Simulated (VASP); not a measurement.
Write the native input for VASP 6.6.1 that does the following.

```
Task                   : single point
Functional             : PBE
Potentials or basis    : VASP PAW PBE potentials, release 64 (Ti_sv)
Cutoff                 : 520 eV
k mesh                 : 18 × 18 × 18
Occupations            : gaussian, width 0.15 eV
Spin                   : no spin polarisation
Dipole correction      : no
Further INCAR settings : ALGO = Fast; EDIFF = 1e-06; NBANDS = 12
```

The structure of Ti lies in POSCAR:

```
Ti
1.0
    0.0000000000      2.1037599532      2.0558584513
    1.9119483597      0.0000000000      2.0558584513
    1.9119483597      2.1037599532      0.0000000000
Ti
1
Direct
    0.0000000000      0.0000000000      0.0000000000
```

This cell differs from its parent crystal: normal strain along x -0.0700, normal strain along y +0.0233.

These files were run (other wordings do the same):

INCAR

```
SYSTEM = Ti
PREC = Accurate ; ENCUT = 520
EDIFF = 1E-6 ; ISMEAR = 0
SIGMA = 0.15 ; LREAL = .FALSE.
LASPH = .TRUE. ; NELM = 60
ALGO = Fast ; ISIF = 2
LWAVE = .FALSE. ; LCHARG = .FALSE.
GGA = PE ; NBANDS = 12
```

KPOINTS

```
Automatic mesh
0
G
  18 18 18
  0 0 0
```

Potentials or basis: VASP PAW PBE potentials, release 64 (Ti_sv).

Run with:

```console
$ cat potpaw_PBE.64/Ti_sv/POTCAR > POTCAR
$ mpirun -np 1 vasp_std > vasp.out
```

It gave:

- Pressure: 5.5 GPa
- Band gap on the k mesh: zero (bands 6 and 7 overlap by 1.47 eV)

Caveat: the cell differs from its parent crystal (normal strain along x -0.0700, normal strain along y +0.0233); the cell stands under pressure.

Wall time 2.4 min on 1 thread of Intel(R) Xeon(R) Platinum 8488C (Sapphire Rapids), with other jobs on the host, peak memory 0.28 GiB.
